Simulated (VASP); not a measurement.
Input of a VASP 6.6.1 run:

The input INCAR:

```
SYSTEM = Zn3O
ALGO = Normal ; EDIFF = 1E-6
ENCUT = 600 ; GGA = PE
GGA_COMPAT = .FALSE. ; ISIF = 2
ISMEAR = 0 ; LASPH = .TRUE.
LCHARG = .FALSE. ; LREAL = .FALSE.
LWAVE = .FALSE. ; NBANDS = 29
NELM = 120 ; PREC = Accurate
SIGMA = 0.2
```

The input KPOINTS:

```
k-points
0
G
  5 5 5
  0 0 0
```

Contents of POSCAR:

```
Zn3O
1.0
    4.1983401481      0.0000000000      0.0000000000
    0.0000000000      4.1983401481      0.0000000000
    0.0000000000      0.0000000000      4.1983401481
Zn O
3 1
Direct
    0.0000000000      0.5000000000      0.5000000000
    0.5000000000      0.0000000000      0.5000000000
    0.5000000000      0.5000000000      0.0000000000
    0.5000000000      0.5000000000      0.5000000000
```

Potentials or basis: VASP PAW PBE potentials, release 64 (Zn, O).

The run is started by

```sh
$ cat potpaw_PBE.64/Zn/POTCAR potpaw_PBE.64/O/POTCAR > POTCAR
$ mpirun -np 1 vasp_std > vasp.out
```

Problem. Estimate the pressure.

Solution. 0.5 GPa.

Problem. Predict the band gap on the k mesh.

Solution. Zero (bands 21 and 22 overlap by 1.06 eV).

Cost: the PBE single point behind this (4 atoms in its input) took 25 s on one MPI rank of Intel Xeon 8481C. The host was shared, so the time is rough.
